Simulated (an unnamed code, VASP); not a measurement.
# Sr in VASP and in the unnamed code

INCAR

```
SYSTEM = Sr
PREC = Accurate
ENCUT = 520
EDIFF = 1E-6
ISMEAR = 0
SIGMA = 0.15
LREAL = .FALSE.
LASPH = .TRUE.
NELM = 80
ALGO = Normal
ISIF = 2
LWAVE = .FALSE.
LCHARG = .FALSE.
GGA = PE
NBANDS = 11
```

KPOINTS

```
regular mesh
0
G
  14 14 14
  0 0 0
```

Contents of POSCAR:

```
Sr
1.0
    0.0000000000      2.7989620000      2.9206560000
    2.7989620000      0.0000000000      2.9206560000
    2.7989620000      2.7989620000      0.0000000000
Sr
1
Direct
    0.0000000000      0.0000000000      0.0000000000
```

Input for the unnamed code:

```yaml
crystal:
  lattice:
    - [0.0, 2.798962, 2.920656]
    - [2.798962, 0.0, 2.920656]
    - [2.798962, 2.798962, 0.0]
  atoms:
    - { symbol: Sr, position: [0.0, 0.0, 0.0] }
basis:
  ecutwfc: 420
kpoints:
  mp_grid: { grid: [14, 14, 14] }
hamiltonian:
  xc: pbe
scf:
  occupations: { method: gaussian, width: 0.15 }
output:
  forces: true
  stress: true
  eigenvalues: true
```

Change from the starting cell: strain -0.080 along x and y, -0.040 along z, atoms carried along.

Alike in both runs: task single point; functional PBE; k mesh 14 × 14 × 14; occupations gaussian, width 0.15 eV; no spin polarisation.

|  | VASP | unnamed code |
| --- | --- | --- |
| version | VASP 6.6.1 | unnamed code |
| potentials or method | VASP PAW PBE potentials, release 64 (Sr_sv) | scalar-relativistic, plane waves, PAW |
| plane-wave cutoff (eV) | 520 | 420 |
| valence electrons in the cell | 10 | 10 |

VASP gave:

- gap on the k mesh at the Fermi level (eV): 0.08
- least direct gap on the mesh (eV): 0.18
- pressure (GPa): 2.9
- traceless stress, the component that is largest in VASP (GPa): -0.17

Problem. Estimate the unnamed code's values.

Solution. gap on the k mesh at the Fermi level (eV): 0.07; least direct gap on the mesh (eV): 0.18; pressure (GPa): 2.9; traceless stress, the component that is largest in VASP (GPa): -0.17.

The functional is the same, so the differences come from potentials, cutoffs and numerics.
